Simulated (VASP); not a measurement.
NiGe: single point with PBEsol

Crystal: NiGe.

```
CELL_PARAMETERS angstrom
5.41125 0.00000 0.00000
0.00000 3.55443 0.00000
0.00000 0.00000 5.99654
ATOMIC_POSITIONS crystal
Ni 0.99750 0.75000 0.19654
Ni 0.00250 0.25000 0.80346
Ni 0.50250 0.25000 0.69654
Ni 0.49750 0.75000 0.30346
Ge 0.80401 0.75000 0.58714
Ge 0.19599 0.25000 0.41286
Ge 0.69599 0.25000 0.08714
Ge 0.30401 0.75000 0.91286
```

| Quantity | Value |
| --- | --- |
| Program | VASP 6.6.1 |
| Task | single point |
| Functional | PBEsol |
| Potentials or basis | VASP PAW PBE potentials, release 64 (Ni, Ge_d) |
| Cutoff | 520 eV |
| k mesh | 8 × 10 × 6 |
| Occupations | gaussian, width 0.1 eV |
| Spin | no spin polarisation |
| Dipole correction | no |
| Further INCAR settings | ALGO = Normal; EDIFF = 1e-06; NBANDS = 58 |

- Pressure: -11.3 GPa
- Largest force: 0.004 eV/Å
- Band gap on the k mesh: zero (bands 48 and 49 overlap by 1.56 eV)

Forces on the atoms (eV/Å):
```
Ni  -0.003  0.000  0.003
Ni   0.003  0.000 -0.003
Ni   0.003  0.000  0.003
Ni  -0.003  0.000 -0.003
Ge   0.003  0.000  0.003
Ge  -0.003  0.000 -0.003
Ge  -0.003  0.000  0.003
Ge   0.003  0.000 -0.003
```

Stress tensor (GPa, compression positive):
```
-11.21   0.00   0.00
  0.00 -11.34   0.00
  0.00   0.00 -11.26
```

Levels at points of the mesh, in eV from the Fermi level:
```tsv
k point	band 46	band 47	band 48	band 49	band 50	band 51
(0.00, 0.00, 0.00)	-1.07	-0.79	-0.64	0.52	0.93	3.53
(0.50, 0.00, 0.00)	-1.43	0.81	0.81	1.49	1.49	2.86
(0.00, 0.50, 0.00)	-1.44	-1.15	-1.15	-0.47	-0.47	1.89
(0.50, 0.50, 0.00)	-1.21	-1.21	-1.21	0.14	0.14	0.14
(0.00, 0.00, 0.50)	-1.07	-0.18	-0.18	1.01	1.01	2.32
(0.50, 0.00, 0.50)	-0.80	0.79	0.79	2.22	2.22	2.36
(0.00, 0.50, 0.50)	-1.52	-1.38	-1.38	0.42	0.42	0.53
(0.50, 0.50, 0.50)	-1.42	-1.42	-1.42	2.19	2.19	2.19
```

It took 23 min on 1 thread of Intel Xeon 8259CL, with other jobs on the host, peak memory 0.65 GiB.

Caveat: the cell stands under tension; the PAW data sets were made with another functional, which shifts forces and pressure a little. Spin polarisation is off, so any magnetic state and its effect on volume and gap are missing.
